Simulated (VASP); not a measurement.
TePb, 2 atoms in the cell. The structure is cubic, space group Fm-3m (No. 225). Conventional cell: a = 6.680 Å, b = 6.680 Å, c = 6.680 Å, α = 90.00°, β = 90.00°, γ = 90.00°. Within 4.4 Å of Te (site symmetry m-3m) lie 6 Pb at 3.34 Å. Within 4.4 Å of Pb (site symmetry m-3m) lie 6 Te at 3.34 Å. 

| Item | Value |
| --- | --- |
| Program | VASP 6.6.1 |
| Task | single point |
| Functional | r2SCAN |
| Dispersion | rVV10 |
| Potentials or basis | VASP PAW PBE potentials, release 64 (Te, Pb_d) |
| Cutoff | 550 eV |
| k mesh | 8 × 8 × 8 |
| Occupations | gaussian, width 0.02 eV |
| Spin | no spin polarisation |
| Dipole correction | no |
| Further INCAR settings | ALGO = Normal; EDIFF = 1e-06; NBANDS = 17 |

Potentials or basis: VASP PAW PBE potentials, release 64 (Te, Pb_d).

Run with:

```bash
$ cat potpaw_PBE.64/Te/POTCAR potpaw_PBE.64/Pb_d/POTCAR > POTCAR
$ cp INCAR.step1 INCAR
$ mpirun -np 1 vasp_std > vasp.out
$ cp INCAR.step2 INCAR
$ mpirun -np 1 vasp_std > vasp.out
```

Hardware: 1 thread of AMD EPYC (Zen 3), on a shared host.

Q: How long does it take, and how much memory?

A: It took 3.8 min on 1 thread of AMD EPYC (Zen 3) (shared host), peak memory 0.39 GiB. Counts: k points 29.
